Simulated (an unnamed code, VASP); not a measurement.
Cu in VASP and in the unnamed code

```
CELL_PARAMETERS angstrom
2.52051 0.00000 0.00000
-1.26026 2.18283 0.00000
0.00000 0.00000 18.52500
ATOMIC_POSITIONS crystal
Cu 0.00000 0.00000 0.00000
Cu 0.33333 0.66667 0.11111
Cu 0.00000 0.00000 0.22222
Cu 0.33333 0.66667 0.33333
Cu 0.66667 0.33333 0.44444
Cu 0.33333 0.66667 0.55556
Cu 0.66667 0.33333 0.66667
Cu 0.00000 0.00000 0.77778
Cu 0.66667 0.33333 0.88889
```

Alike in both runs: task relaxation of cell and atoms; functional PBEsol; k mesh 18 × 18 × 3; occupations gaussian, width 0.1 eV; no spin polarisation.

|  | VASP | unnamed code |
| --- | --- | --- |
| version | VASP 6.6.1 | unnamed code |
| potentials or method | VASP PAW PBE potentials, release 64 (Cu) | scalar-relativistic, plane waves, PAW |
| plane-wave cutoff (eV) | 600 | 420 |
| valence electrons in the cell | 99 | 171 |

The unnamed code gave:

- gap on the k mesh at the Fermi level, each at its own relaxed structure (eV): none
- relaxed volume (Å³/atom): 11.32
- relaxed length of the cell vector where the two differ most in proportion (Å): 2.521

Q: Estimate VASP's values.

A: gap on the k mesh at the Fermi level, each at its own relaxed structure (eV): none; relaxed volume (Å³/atom): 11.36; relaxed length of the cell vector where the two differ most in proportion (Å): 2.525.

VASP's potentials were made for PBE, not for PBEsol. A gap of «none» marks a metal or a gap that the smearing closes. VASP's potentials hold 99 valence electrons a cell and the unnamed code's 171, so a difference there can come from the potentials and not from the codes.

Time and hardware:

|  | VASP | unnamed code |
| --- | --- | --- |
| wall time | not given | 83 s |
| run on | 4 cores (one MPI rank each) | 4 threads |
| processor | virtual AMD Turin | Intel Xeon Platinum 8259CL (Skylake/Cascade Lake) |
| launch command | `mpirun -np 4 vasp_std > vasp.out` | `dft run input.yaml --threads 4 --pin off --max-ram 12288MiB --backend cpu --events-out ev --progress --plain --runs-dir out` |

Each time is that of a single run on a shared host, so it is rough. The unnamed code's time covers its whole relaxation, of 4 steps. The unnamed code was a development build.
